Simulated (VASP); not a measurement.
# Cu (P1) in VASP: notebook, part 2 of 2

VASP 6.6.1.

**3. Single point, PBE**

Contents of INCAR:

```
SYSTEM = Cu
PREC = Accurate
ENCUT = 600
EDIFF = 1E-6
ISMEAR = -1
SIGMA = 0.05
LREAL = .False.
LASPH = .True.
NELM = 120
ALGO = Normal
ISIF = 2
LWAVE = .False.
LCHARG = .False.
GGA = PE
NBANDS = 30
GGA_COMPAT = .False.
```

Contents of KPOINTS:

```
Automatic mesh
0
Gamma
  6 6 6
  0 0 0
```

Contents of POSCAR:

```
Cu
1.0
    3.5587270000      0.0040790000      0.0460920000
    0.0040790000      3.5434200000      0.0201210000
    0.0460920000      0.0201210000      3.5500420000
Cu
4
Direct
    0.9897020000      0.9950580000      0.0129630000
    0.0006630000      0.4873230000      0.4906700000
    0.5158560000      0.0142390000      0.5082260000
    0.5153190000      0.4960430000      0.9835800000
```

Potentials or basis: VASP PAW PBE potentials, release 64 (Cu).

Run with:

```console
> cat potpaw_PBE.64/Cu/POTCAR > POTCAR
> mpirun -np 1 vasp_std > vasp.out
```

OUTCAR:

```text
SYSTEM = Cu
   PREC = Accurate
   ENCUT = 600
   EDIFF = 1E-6
   ISMEAR = -1
   LREAL = .False.
   LASPH = .True.
   NELM = 120
   ISIF = 2
   GGA = PE

 ion  position               nearest neighbor table
   1  0.990  0.995  0.013-   3 2.41   2 2.45   4 2.45   4 2.45   2 2.46   3 2.49   2 2.53   3 2.56
                             4 2.57   4 2.58   2 2.60   3 2.60
   2  0.001  0.487  0.491-   3 2.41   4 2.43   1 2.45   1 2.46   3 2.48   4 2.53   1 2.53   4 2.53
                             3 2.54   4 2.57   1 2.60   3 2.62
   3  0.516  0.014  0.508-   1 2.41   2 2.41   4 2.41   4 2.48   2 2.48   1 2.49   4 2.51   2 2.54
                             1 2.56   1 2.60   2 2.62   4 2.63
   4  0.515  0.496  0.984-   3 2.41   2 2.43   1 2.45   1 2.45   3 2.48   3 2.51   2 2.53   2 2.53
                             2 2.57   1 2.57   1 2.58   3 2.63

  LATTYP: Found a triclinic cell.
 ALAT       =     3.5503982212
 B/A-ratio  =     1.3974501620
 C/A-ratio  =     1.7551047222
 COS(alpha) =     0.0016711679
 COS(beta)  =     0.5910403933
 COS(gamma) =     0.6969836578

  Lattice vectors:

 A1 = (  -0.0460920000,  -0.0201210000,  -3.5500420000)
 A2 = (   3.5126350000,  -0.0160420000,  -3.5039500000)
 A3 = (  -3.6088980000,  -3.5676200000,  -3.6162550000)

Analysis of symmetry for initial positions (statically):
=====================================================================
 Subroutine PRICEL returns:
 Original cell was already a primitive cell.

 Routine SETGRP: Setting up the symmetry group for a
 triclinic supercell.

 Subroutine GETGRP returns: Found  1 space group operations
 (whereof  1 operations were pure point group operations)
 out of a pool of  2 trial point group operations.

The static configuration has the point symmetry C_1 .

Analysis of symmetry for dynamics (positions and initial velocities):
=====================================================================
 Subroutine PRICEL returns:
 Original cell was already a primitive cell.

 Routine SETGRP: Setting up the symmetry group for a
 triclinic supercell.

 Subroutine GETGRP returns: Found  1 space group operations
 (whereof  1 operations were pure point group operations)
 out of a pool of  2 trial point group operations.

The dynamic configuration has the point symmetry C_1 .

 Subroutine INISYM returns: Found  1 space group operations
 (whereof  1 operations are pure point group operations),
 and found     1 'primitive' translations

----------------------------------------------------------------------------------------

                                     Primitive cell

  volume of cell :      44.7572

  direct lattice vectors                    reciprocal lattice vectors
     3.558727000  0.004079000  0.046092000     0.281046943 -0.000302816 -0.003647259
     0.004079000  3.543420000  0.020121000    -0.000302816  0.282222638 -0.001595656
     0.046092000  0.020121000  3.550042000    -0.003647259 -0.001595656  0.281743206

  length of vectors
     3.559027813  3.543479475  3.550398221     0.281070771  0.282227312  0.281771331

  position of ions in fractional coordinates (direct lattice)
     0.989702000  0.995058000  0.012963000
     0.000663000  0.487323000  0.490670000
     0.515856000  0.014239000  0.508226000
[... 32 lines left out ...]

 Found    112 irreducible k-points:

 Following reciprocal coordinates:
            Coordinates               Weight
  0.000000  0.000000  0.000000      1.000000
  0.166667 -0.000000  0.000000      2.000000
  0.333333 -0.000000  0.000000      2.000000
  0.500000 -0.000000  0.000000      1.000000
  0.000000  0.166667 -0.000000      2.000000
  0.166667  0.166667 -0.000000      2.000000
[... 16 lines left out ...]
  0.333333 -0.000000  0.166667      2.000000
  0.500000 -0.000000  0.166667      2.000000
 [... further k-points ...]
   k-points           NKPTS =    112   k-points in BZ     NKDIM =    112   number of bands    NBANDS=     30
   number of dos      NEDOS =    301   number of ions     NIONS =      4
   total plane-waves  NPLWV =  21952
   dimension x,y,z NGX =    28 NGY =   28 NGZ =   28
   dimension x,y,z NGXF=    56 NGYF=   56 NGZF=   56
   ions per type =               4
   NGX,Y,Z   is equivalent  to a cutoff of  13.08, 13.14, 13.11 a.u.
   NGXF,Y,Z  is equivalent  to a cutoff of  26.16, 26.27, 26.22 a.u.
 SYSTEM =  Cu
   PREC   = accura    normal or accurate (medium, high low for compatibility)
   ISTART =      0    job   : 0-new  1-cont  2-samecut
   ICHARG =      2    charge: 1-file 2-atom 10-const
   ISPIN  =      1    spin polarized calculation?
   LNONCOLLINEAR =      F non collinear calculations
   LSORBIT =      F    spin-orbit coupling
   LASPH  =      T    aspherical Exc in radial PAW
   ENCUT  =  600.0 eV  44.10 Ry    6.64 a.u.   7.11  7.08  7.09*2*pi/ulx,y,z
   NELM   =    120;   NELMIN=  2; NELMDL= -5     # of ELM steps
   EDIFF  = 0.1E-05   stopping-criterion for ELM
   LREAL  =      F    real-space projection
   EDIFFG = 0.1E-04   stopping-criterion for IOM
   NSW    =      0    number of steps for IOM
   IBRION =     -1    ionic relax: 0-MD 1-quasi-New 2-CG
   NFREE  =      0    steps in history (QN), initial steepest desc. (CG)
   ISIF   =      2    stress and relaxation
   ISYM   =      2    0-nonsym 1-usesym 2-fastsym
   POTIM  = 0.5000    time-step for ionic-motion
   TEBEG  =    0.0;   TEEND  =   0.0 temperature during run
   PSTRESS=    0.0 pullay stress
   NELECT =      44.0000    total number of electrons
   NUPDOWN=      -1.0000    fix difference up-down
   EMIN   =  10.00;   EMAX   =-10.00  energy-range for DOS
   EFERMI =   0.00;   METHOD = LEGACY
   ISMEAR =    -1;   SIGMA  =   0.05  broadening in eV -4-tet -1-fermi 0-gaus
   EFERMI_NEDOS =   21; number of points for ismear=-14 and -15
   IALGO  =     38    algorithm
   IMIX   =      4    mixing-type and parameters
     AMIX     =   0.40;   BMIX     =  1.00
     AMIX_MAG =   1.60;   BMIX_MAG =  1.00
  volume/ion in A,a.u.               =      11.19        75.51
  Fermi-wavevector in a.u.,A,eV,Ry     =   1.627813  3.076121 36.052399  2.649777
  Thomas-Fermi vector in A             =   2.720547
   LORBIT       =      0    0 simple, 1 ext, 2 COOP (PROOUT), +10 PAW based schemes
   GGA     = PE    functional components
   LHFCALC =     F    Hartree Fock is set to
   AEXX    =    0.0000 exact exchange contribution
   IVDW    =     0    specifies the selected vdW correction
   LEPSILON=     F    determine dielectric tensor
   LRPA    =     F    only Hartree local field effects (RPA)
 non-spin polarized calculation
  energy-cutoff  :      600.00
  volume of cell :       44.76
 maximum number of plane-waves:      1511
   NGX = 15   NGY = 15   NGZ = 15

 number of electron      43.9999997 magnetization

 Free energy of the ion-electron system (eV)
  ---------------------------------------------------
  ext. energy  EPLUGINS =         0.00000000
  ---------------------------------------------------
  free energy    TOTEN  =       -14.66172917 eV

  energy without entropy =      -14.64560753  energy(sigma->0) =      -14.65366835

 E-fermi :   8.3064     XC(G=0): -13.0365

 val. band max:        8.3035454306   @ k =   0.1667  -0.3333   0.3333
 cond. band min:       8.3099868758   @ k =   0.3333  -0.3333   0.1667
 fundamental gap:      0.0064414452
 Fermi energy:         8.3063854877

 k-point     1 :       0.0000    0.0000    0.0000
  band No.  band energies     occupation
      1      -1.4962      2.00000
      2       3.0485      2.00000
      3       3.0575      2.00000
      4       3.0626      2.00000
      5       3.5370      2.00000
      6       3.5501      2.00000
[... 781 lines left out ...]
     29      19.9638      0.00000
     30      20.6613      0.00000

 [... further k-points ...]

------------------------ aborting loop because EDIFF is reached ----------------------------------------

  FORCE on cell =-STRESS in cart. coord.  units (eV):
  Direction    XX          YY          ZZ          XY          YZ          ZX
  --------------------------------------------------------------------------------------
  -------------------------------------------------------------------------------------
  Total        3.6501068      3.8105833      3.7491590      0.0613472     -0.0765268     -0.6771042
  in kB      130.6630734    136.4076610    134.2088506      2.1960494     -2.7394354    -24.2383370
  external PRESSURE =     133.7598617 kB  Pullay stress =       0.0000000 kB

 VOLUME and BASIS-vectors are now :
 -----------------------------------------------------------------------------
  energy-cutoff  :      600.00
  volume of cell :       44.76
      direct lattice vectors                 reciprocal lattice vectors
     3.558727000  0.004079000  0.046092000     0.281046943 -0.000302816 -0.003647259
     0.004079000  3.543420000  0.020121000    -0.000302816  0.282222638 -0.001595656
     0.046092000  0.020121000  3.550042000    -0.003647259 -0.001595656  0.281743206

 POSITION                                       TOTAL-FORCE (eV/Angst)
 -----------------------------------------------------------------------------------
      3.52674      3.53021      0.11166         0.809960     -0.124899     -0.455996
      0.02696      1.73667      1.75174         0.534378      0.528234      0.182582
      1.85927      0.06278      1.82829        -0.697848     -0.690704     -0.229712
      1.88124      1.77958      3.52548        -0.646490      0.287369      0.503126
 -----------------------------------------------------------------------------------
    total drift:                               -0.000171     -0.001131     -0.000360

  FREE ENERGIE OF THE ION-ELECTRON SYSTEM (eV)
  ---------------------------------------------------
  free  energy   TOTEN  =       -14.6617291693 eV

  energy  without entropy=      -14.6456075288  energy(sigma->0) =      -14.65366835
```

stdout:

```text
POSCAR found type information on POSCAR Cu
 POSCAR found :  1 types and       4 ions
 scaLAPACK will be used
 LDA part: xc-table for (Slater+PW92), standard interpolation
 POSCAR, INCAR and KPOINTS ok, starting setup
 FFT: planning ... GRIDC
 FFT: planning ... GRID_SOFT
 FFT: planning ... GRID
 WAVECAR not read
 entering main loop
```

Run time: 100 s. Hardware: 1 thread of Intel Xeon 8481C, shared host; peak memory 0.25 GiB.

Results:

```
Free energy            : -14.6617 eV
Pressure               : 13.4 GPa
Largest force          : 1.008 eV/Å
Band gap on the k mesh : zero (bands 22 and 23 overlap by 2.46 eV)
```

Forces in eV/Å, atoms in the order of the input:
```
Cu   0.810 -0.125 -0.456
Cu   0.534  0.528  0.183
Cu  -0.698 -0.691 -0.230
Cu  -0.646  0.287  0.503
```

Caveat: the cell stands under pressure; forces of over 1 eV/Å act on the atoms, so gaps and moduli don't describe the material at rest.
